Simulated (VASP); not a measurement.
# MnAs (P6_3/mmc) in VASP: single point with PBE

Aim: the single point of MnAs with PBE.

Program: VASP 6.6.1. These are calculated values, not measurements. Logs are shortened: lines on timing, memory, paths and dates and some standing lists are left out, and cuts for length are marked.

## (1) The cell of the first run

Symmetry: P6_3/mmc, No. 194, hexagonal system. Conventional cell: a = 3.598 Å, b = 3.598 Å, c = 5.417 Å, α = 90.00°, β = 90.00°, γ = 120.00°. Mn (site symmetry -3m) has 6 As at 2.48 Å and 2 Mn at 2.71 Å within 3.3 Å. As (site symmetry -6m2) has 6 Mn at 2.48 Å and 12 As at 3.41 to 3.60 Å within 3.6 Å.

## (2) Single point, PBE, collinear spin

Input file INCAR:

```
SYSTEM = MnAs
ALGO = Normal
EDIFF = 1E-6
ENCUT = 520
GGA = PE
ISIF = 2
ISMEAR = 0
ISPIN = 2
LASPH = .True.
LCHARG = .True.
LELF = .True.
LMAXMIX = 4
LORBIT = 11
LREAL = .False.
LVHAR = .True.
LWAVE = .False.
MAGMOM = 3.06 3.06 -0.12 -0.12
NBANDS = 30
NELM = 150
PREC = Accurate
SIGMA = 0.1
```

Input file KPOINTS:

```
k-points
0
Gamma
  12 12 8
  0 0 0
```

Input file POSCAR:

```
MnAs
1.0
    3.5977291098      0.0000000000      0.0000000000
   -1.7988645549      3.1157248050      0.0000000000
    0.0000000000      0.0000000000      5.4167137022
Mn As
2 2
Direct
    0.0000000000      0.0000000000      0.0000000000
    0.0000000000      0.0000000000      0.5000000000
    0.6666666667      0.3333333333      0.7500000000
    0.3333333333      0.6666666667      0.2500000000
```

Potentials or basis: VASP PAW PBE potentials, release 64 (Mn_pv, As).

Run with:

```console
$ cat potpaw_PBE.64/Mn_pv/POTCAR potpaw_PBE.64/As/POTCAR > POTCAR
$ mpirun -np 1 vasp_std > vasp.out
```

OUTCAR:

```text
SYSTEM = MnAs
   EDIFF = 1E-6
   ENCUT = 520
   GGA = PE
   ISIF = 2
   ISMEAR = 0
   ISPIN = 2
   LASPH = .True.
   LORBIT = 11
   LREAL = .False.
   NELM = 150
   PREC = Accurate

 ion  position               nearest neighbor table
   1  0.000  0.000  0.000-   3 2.48   4 2.48   4 2.48   3 2.48   3 2.48   4 2.48   2 2.71   2 2.71

   2  0.000  0.000  0.500-   3 2.48   4 2.48   4 2.48   3 2.48   3 2.48   4 2.48   1 2.71   1 2.71

   3  0.667  0.333  0.750-   1 2.48   2 2.48   1 2.48   2 2.48   1 2.48   2 2.48
   4  0.333  0.667  0.250-   1 2.48   2 2.48   1 2.48   2 2.48   1 2.48   2 2.48

  LATTYP: Found a hexagonal cell.
 ALAT       =     3.5977291098
 C/A-ratio  =     1.5055924270

  Lattice vectors:

 A1 = (   3.5977291098,   0.0000000000,   0.0000000000)
 A2 = (  -1.7988645549,   3.1157248050,   0.0000000000)
 A3 = (   0.0000000000,   0.0000000000,   5.4167137022)

Analysis of symmetry for initial positions (statically):
=====================================================================
 Subroutine PRICEL returns:
 Original cell was already a primitive cell.

 Routine SETGRP: Setting up the symmetry group for a
 hexagonal supercell.

 Subroutine GETGRP returns: Found 24 space group operations
 (whereof 12 operations were pure point group operations)
 out of a pool of 24 trial point group operations.

The static configuration has the point symmetry D_3d.
 The point group associated with its full space group is D_6h.

Analysis of symmetry for dynamics (positions and initial velocities):
=====================================================================
 Subroutine PRICEL returns:
 Original cell was already a primitive cell.

 Routine SETGRP: Setting up the symmetry group for a
 hexagonal supercell.

 Subroutine GETGRP returns: Found 24 space group operations
 (whereof 12 operations were pure point group operations)
 out of a pool of 24 trial point group operations.

The dynamic configuration has the point symmetry D_3d.
 The point group associated with its full space group is D_6h.

Analysis of structural, dynamic, and magnetic symmetry:
=====================================================================
 Subroutine PRICEL returns:
 Original cell was already a primitive cell.

 Routine SETGRP: Setting up the symmetry group for a
 hexagonal supercell.

 Subroutine GETGRP returns: Found 24 space group operations
 (whereof 12 operations were pure point group operations)
 out of a pool of 24 trial point group operations.

The overall configuration has the point symmetry D_3d.
 The point group associated with its full space group is D_6h.

 Subroutine INISYM returns: Found 24 space group operations
 (whereof 12 operations are pure point group operations),
 and found     1 'primitive' translations

----------------------------------------------------------------------------------------

                                     Primitive cell

  volume of cell :      60.7188

  direct lattice vectors                    reciprocal lattice vectors
     3.597729110  0.000000000  0.000000000     0.277953111  0.160476304  0.000000000
    -1.798864555  3.115724805  0.000000000     0.000000000  0.320952607  0.000000000
     0.000000000  0.000000000  5.416713702     0.000000000  0.000000000  0.184613782

  length of vectors
     3.597729110  3.597729110  5.416713702     0.320952607  0.320952607  0.184613782

  position of ions in fractional coordinates (direct lattice)
     0.000000000  0.000000000  0.000000000
     0.000000000  0.000000000  0.500000000
     0.666666667  0.333333333  0.750000000
     0.333333333  0.666666667  0.250000000

  ion indices of the primitive-cell ions
   primitive index   ion index
                 1           1
                 2           2
                 3           3
                 4           4

----------------------------------------------------------------------------------------

 KPOINTS: k-points

Automatic generation of k-mesh.
 Grid dimensions read from file:
 generate k-points for:   12   12    8

 Generating k-lattice:

  Cartesian coordinates                     Fractional coordinates (reciprocal lattice)
     0.023162759  0.013373025  0.000000000     0.083333333  0.000000000  0.000000000
     0.000000000  0.026746051  0.000000000     0.000000000  0.083333333  0.000000000
     0.000000000  0.000000000  0.023076723     0.000000000  0.000000000  0.125000000

  Length of vectors
     0.026746051  0.026746051  0.023076723

  Shift w.r.t. Gamma in fractional coordinates (k-lattice)
     0.000000000  0.000000000  0.000000000

 Subroutine IBZKPT returns following result:
 ===========================================

 Found     95 irreducible k-points:

 Following reciprocal coordinates:
            Coordinates               Weight
  0.000000  0.000000  0.000000      1.000000
  0.083333 -0.000000  0.000000      6.000000
  0.166667 -0.000000  0.000000      6.000000
  0.250000  0.000000  0.000000      6.000000
  0.333333  0.000000  0.000000      6.000000
  0.416667  0.000000  0.000000      6.000000
[... 16 lines left out ...]
  0.250000  0.000000  0.125000     12.000000
  0.333333  0.000000  0.125000     12.000000
 [... further k-points ...]
   k-points           NKPTS =     95   k-points in BZ     NKDIM =     95   number of bands    NBANDS=     30
   number of dos      NEDOS =    301   number of ions     NIONS =      4
   total plane-waves  NPLWV =  31360
   dimension x,y,z NGX =    28 NGY =   28 NGZ =   40
   dimension x,y,z NGXF=    56 NGYF=   56 NGZF=   80
   ions per type =               2   2
   NGX,Y,Z   is equivalent  to a cutoff of  12.94, 12.94, 12.28 a.u.
   NGXF,Y,Z  is equivalent  to a cutoff of  25.88, 25.88, 24.55 a.u.
 SYSTEM =  MnAs
   PREC   = accura    normal or accurate (medium, high low for compatibility)
   ISTART =      0    job   : 0-new  1-cont  2-samecut
   ICHARG =      2    charge: 1-file 2-atom 10-const
   ISPIN  =      2    spin polarized calculation?
   LNONCOLLINEAR =      F non collinear calculations
   LSORBIT =      F    spin-orbit coupling
   LASPH  =      T    aspherical Exc in radial PAW
   ENCUT  =  520.0 eV  38.22 Ry    6.18 a.u.   6.69  6.69 10.07*2*pi/ulx,y,z
   NELM   =    150;   NELMIN=  2; NELMDL= -5     # of ELM steps
   EDIFF  = 0.1E-05   stopping-criterion for ELM
   LREAL  =      F    real-space projection
   EDIFFG = 0.1E-04   stopping-criterion for IOM
   NSW    =      0    number of steps for IOM
   IBRION =     -1    ionic relax: 0-MD 1-quasi-New 2-CG
   NFREE  =      0    steps in history (QN), initial steepest desc. (CG)
   ISIF   =      2    stress and relaxation
   ISYM   =      2    0-nonsym 1-usesym 2-fastsym
   POTIM  = 0.5000    time-step for ionic-motion
   TEBEG  =    0.0;   TEEND  =   0.0 temperature during run
   PSTRESS=    0.0 pullay stress
   NELECT =      36.0000    total number of electrons
   NUPDOWN=      -1.0000    fix difference up-down
   EMIN   =  10.00;   EMAX   =-10.00  energy-range for DOS
   EFERMI =   0.00;   METHOD = LEGACY
   ISMEAR =     0;   SIGMA  =   0.10  broadening in eV -4-tet -1-fermi 0-gaus
   EFERMI_NEDOS =   21; number of points for ismear=-14 and -15
   IALGO  =     38    algorithm
   IMIX   =      4    mixing-type and parameters
     AMIX     =   0.40;   BMIX     =  1.00
     AMIX_MAG =   1.60;   BMIX_MAG =  1.00
  volume/ion in A,a.u.               =      15.18       102.44
  Fermi-wavevector in a.u.,A,eV,Ry     =   1.375312  2.598963 25.735184  1.891483
  Thomas-Fermi vector in A             =   2.500659
   LORBIT       =     11    0 simple, 1 ext, 2 COOP (PROOUT), +10 PAW based schemes
   GGA     = PE    functional components
   LHFCALC =     F    Hartree Fock is set to
   AEXX    =    0.0000 exact exchange contribution
   IVDW    =     0    specifies the selected vdW correction
   LEPSILON=     F    determine dielectric tensor
   LRPA    =     F    only Hartree local field effects (RPA)
 spin polarized calculation
 Gauss-broadening in eV      SIGMA  =   0.10
  energy-cutoff  :      520.00
  volume of cell :       60.72
 maximum number of plane-waves:      1653
 NGX is ok and might be reduce to    28

 number of electron      36.0000056 magnetization       5.2752445

 Free energy of the ion-electron system (eV)
  ---------------------------------------------------
  ext. energy  EPLUGINS =         0.00000000
  ---------------------------------------------------
  free energy    TOTEN  =       -28.24352439 eV

  energy without entropy =      -28.23093340  energy(sigma->0) =      -28.23722889

 E-fermi :   7.9815     XC(G=0): -11.7236

 val. band max:        7.9790165009   @ k =   0.0833   0.0833   0.1250
 cond. band min:       7.9867377289   @ k =   0.1667   0.1667   0.2500
 fundamental gap:      0.0077212280
 Fermi energy:         7.9814975333

 spin component 1

 k-point     1 :       0.0000    0.0000    0.0000
  band No.  band energies     occupation
      1     -41.6343      1.00000
      2     -41.6343      1.00000
      3     -41.6172      1.00000
      4     -41.6172      1.00000
      5     -41.4746      1.00000
      6     -41.3070      1.00000
[... 22 lines left out ...]
     29      18.7754      0.00000
     30      18.7754      0.00000

 k-point     2 :       0.0833   -0.0000    0.0000
  band No.  band energies     occupation
      1     -41.6351      1.00000
      2     -41.6345      1.00000
      3     -41.6179      1.00000
      4     -41.6173      1.00000
      5     -41.4744      1.00000
      6     -41.3069      1.00000
[... 22 lines left out ...]
     29      17.5448      0.00000
     30      17.9638      0.00000

 k-point     3 :       0.1667   -0.0000    0.0000
  band No.  band energies     occupation
      1     -41.6373      1.00000
      2     -41.6351      1.00000
      3     -41.6197      1.00000
      4     -41.6177      1.00000
      5     -41.4740      1.00000
      6     -41.3066      1.00000
[... 682 lines left out ...]
     29      17.0147      0.00000
     30      18.0391      0.00000

 k-point    24 :       0.3333    0.0000    0.1250
  band No.  band energies     occupation
      1     -41.6426      1.00000
      2     -41.6360      1.00000
      3     -41.6254      1.00000
      4     -41.6195      1.00000
      5     -41.4664      1.00000
      6     -41.3124      1.00000
[... 22 lines left out ...]
     29      18.2703      0.00000
     30      18.5137      0.00000

 [... further k-points ...]

 spin component 2

 k-point     1 :       0.0000    0.0000    0.0000
  band No.  band energies     occupation
      1     -38.7885      1.00000
      2     -38.7277      1.00000
      3     -38.7277      1.00000
      4     -38.7077      1.00000
      5     -38.7077      1.00000
      6     -38.5985      1.00000
[... 22 lines left out ...]
     29      19.4386      0.00000
     30      19.6617      0.00000

 k-point     2 :       0.0833   -0.0000    0.0000
  band No.  band energies     occupation
      1     -38.7883      1.00000
      2     -38.7287      1.00000
      3     -38.7280      1.00000
      4     -38.7086      1.00000
      5     -38.7079      1.00000
      6     -38.5984      1.00000
[... 22 lines left out ...]
     29      18.3344      0.00000
     30      18.3804      0.00000

 k-point     3 :       0.1667   -0.0000    0.0000
  band No.  band energies     occupation
      1     -38.7877      1.00000
      2     -38.7315      1.00000
      3     -38.7287      1.00000
      4     -38.7108      1.00000
      5     -38.7084      1.00000
      6     -38.5981      1.00000
[... 682 lines left out ...]
     29      17.2133      0.00000
     30      18.4631      0.00000

 k-point    24 :       0.3333    0.0000    0.1250
  band No.  band energies     occupation
      1     -38.7790      1.00000
      2     -38.7381      1.00000
      3     -38.7298      1.00000
      4     -38.7178      1.00000
      5     -38.7105      1.00000
      6     -38.6046      1.00000
[... 22 lines left out ...]
     29      18.5299      0.00000
     30      18.8619      0.00000

 [... further k-points ...]

------------------------ aborting loop because EDIFF is reached ----------------------------------------

  FORCE on cell =-STRESS in cart. coord.  units (eV):
  Direction    XX          YY          ZZ          XY          YZ          ZX
  --------------------------------------------------------------------------------------
  -------------------------------------------------------------------------------------
  Total        1.5910255      1.5910255      1.6052125      0.0000000      0.0000000      0.0000000
  in kB       41.9821133     41.9821133     42.3564625      0.0000000      0.0000000      0.0000000
  external PRESSURE =      42.1068964 kB  Pullay stress =       0.0000000 kB

 VOLUME and BASIS-vectors are now :
 -----------------------------------------------------------------------------
  energy-cutoff  :      520.00
  volume of cell :       60.72
      direct lattice vectors                 reciprocal lattice vectors
     3.597729110  0.000000000  0.000000000     0.277953111  0.160476304  0.000000000
    -1.798864555  3.115724805  0.000000000     0.000000000  0.320952607  0.000000000
     0.000000000  0.000000000  5.416713702     0.000000000  0.000000000  0.184613782

 POSITION                                       TOTAL-FORCE (eV/Angst)
 -----------------------------------------------------------------------------------
      0.00000      0.00000      0.00000         0.000000      0.000000      0.000000
      0.00000      0.00000      2.70836         0.000000      0.000000      0.000000
      1.79886      1.03857      4.06254        -0.000000     -0.000000      0.000000
     -0.00000      2.07715      1.35418         0.000000      0.000000     -0.000000
 -----------------------------------------------------------------------------------
    total drift:                               -0.000000      0.000000     -0.000000

  FREE ENERGIE OF THE ION-ELECTRON SYSTEM (eV)
  ---------------------------------------------------
  free  energy   TOTEN  =       -28.2435243876 eV

  energy  without entropy=      -28.2309334024  energy(sigma->0) =      -28.23722889

 total charge

# of ion       s       p       d       tot
------------------------------------------
    1        0.303   6.290   5.161  11.754
    2        0.303   6.290   5.161  11.754
    3        1.212   1.559   0.072   2.842
    4        1.212   1.559   0.072   2.842
--------------------------------------------------
tot          3.029  15.698  10.465  29.192

 magnetization (x)

# of ion       s       p       d       tot
------------------------------------------
    1        0.029   0.025   2.643   2.697
    2        0.029   0.025   2.643   2.697
    3       -0.002  -0.109   0.007  -0.104
    4       -0.002  -0.109   0.007  -0.104
--------------------------------------------------
tot          0.054  -0.168   5.300   5.186
```

It took 2.3 min on 1 thread of Intel Xeon 6975P-C (Granite Rapids), shared host; peak memory 0.37 GiB.

Results:

* Free energy: -28.2435 eV
* Pressure: 4.2 GPa
* Net moment: 5.28 μB per cell
* Site moments: Mn +2.70; As -0.10 μB
* Valence electrons inside the program's atomic spheres: Mn 11.75; As 2.84

Caveat: the cell stands under pressure.
